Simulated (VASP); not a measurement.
Input of a VASP 6.6.1 run:

Contents of INCAR:

```
SYSTEM = MgSe
  ALGO = Normal
  EDIFF = 1E-6
  ENCUT = 600
  GGA = PE
  GGA_COMPAT = .FALSE.
  ISIF = 2
  ISMEAR = 1
  LASPH = .TRUE.
  LCHARG = .TRUE.
  LELF = .TRUE.
  LREAL = .FALSE.
  LVHAR = .TRUE.
  LWAVE = .FALSE.
  NBANDS = 11
  NELM = 120
  PREC = Accurate
  SIGMA = 0.1
```

Contents of KPOINTS:

```
k-points
0
G
  4 4 4
  0 0 0
```

Contents of POSCAR:

```
MgSe
1.0
    0.0000000000      2.9689276942      2.9689276942
    2.9689276942      0.0000000000      2.9689276942
    2.9689276942      2.9689276942      0.0000000000
Mg Se
1 1
Direct
    0.0000000000      0.0000000000      0.0000000000
    0.2500000000      0.2500000000      0.2500000000
```

Potentials or basis: VASP PAW PBE potentials, release 64 (Mg, Se).

Command:

```sh
$ cat potpaw_PBE.64/Mg/POTCAR potpaw_PBE.64/Se/POTCAR > POTCAR
$ mpirun -np 1 vasp_std > vasp.out
```

Question: Predict the band gap on the k mesh.

Answer: 2.65 eV, direct.

Question: Predict the pressure.

Answer: 1.4 GPa.

Caveat: the k points lie up to 0.46 Å⁻¹ apart. Expect the measured gap to be larger: semilocal functionals such as PBE lack the derivative discontinuity.

The PBE single point behind this (2 atoms in its input) took 10 s of wall time on one MPI rank of AMD EPYC 7R13 (Zen 3). The host was shared with other jobs, which can slow a run.
